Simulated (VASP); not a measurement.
Input of a VASP 6.6.1 run:

Contents of INCAR:

```
PREC     = Accurate       # precision mode
ENCUT    = 1300           # plane-wave cutoff, eV
EDIFF    = 1E-6           # SCF threshold, eV
ISMEAR   = 0              # smearing method
SIGMA    = 0.02           # smearing width, eV
LREAL    = False          # projectors in reciprocal space
LASPH    = True           # aspherical terms in the spheres
NELM     = 120            # most SCF steps
ALGO     = Normal         # electronic algorithm
ISIF     = 2              # what is computed and relaxed
LWAVE    = False          # write WAVECAR
LCHARG   = False          # write CHGCAR
GGA      = PE             # functional
NBANDS   = 29             # bands
GGA_COMPAT= False
```

File KPOINTS:

```
Automatic mesh
0
Gamma
  8 8 8
```

Contents of POSCAR:

```
OsC6
1.0
    0.0000000000      3.2010644632      3.2010644632
    3.2010644632      0.0000000000      3.2010644632
    3.2010644632      3.2010644632      0.0000000000
Os C
1 6
Direct
    0.0000000000      0.0000000000      0.0000000000
    0.3222128909      0.6777871091      0.6777871091
    0.6777871091      0.3222128909      0.3222128909
    0.6777871091      0.3222128909      0.6777871091
    0.3222128909      0.6777871091      0.3222128909
    0.6777871091      0.6777871091      0.3222128909
    0.3222128909      0.3222128909      0.6777871091
```

Potentials or basis: VASP PAW PBE potentials, release 64 (Os_sv_GW, C_h).

The run is started by

```bash
$ cat potpaw_PBE.64/Os_sv_GW/POTCAR potpaw_PBE.64/C_h/POTCAR > POTCAR
$ mpirun -np 1 vasp_std > vasp.out
```

Task: Predict the band gap on the k mesh.

Result: 0.93 eV.

Task: Predict the pressure.

Result: 0.0 GPa.

Forces in eV/Å, atoms in the order of the input:
```
Os   0.000  0.000  0.000
C    0.018  0.000  0.000
C   -0.018  0.000  0.000
C    0.000  0.018  0.000
C    0.000 -0.018  0.000
C    0.000  0.000  0.018
C    0.000  0.000 -0.018
```

Caveat: spin-orbit coupling is left out, which moves the levels of the heavy elements. A k mesh can miss the band edges.

Cost: the PBE single point behind this (7 atoms in its input) took 5.7 min on one MPI rank of AMD EPYC 7R43 (Zen 3). The host was shared, so the time is rough.
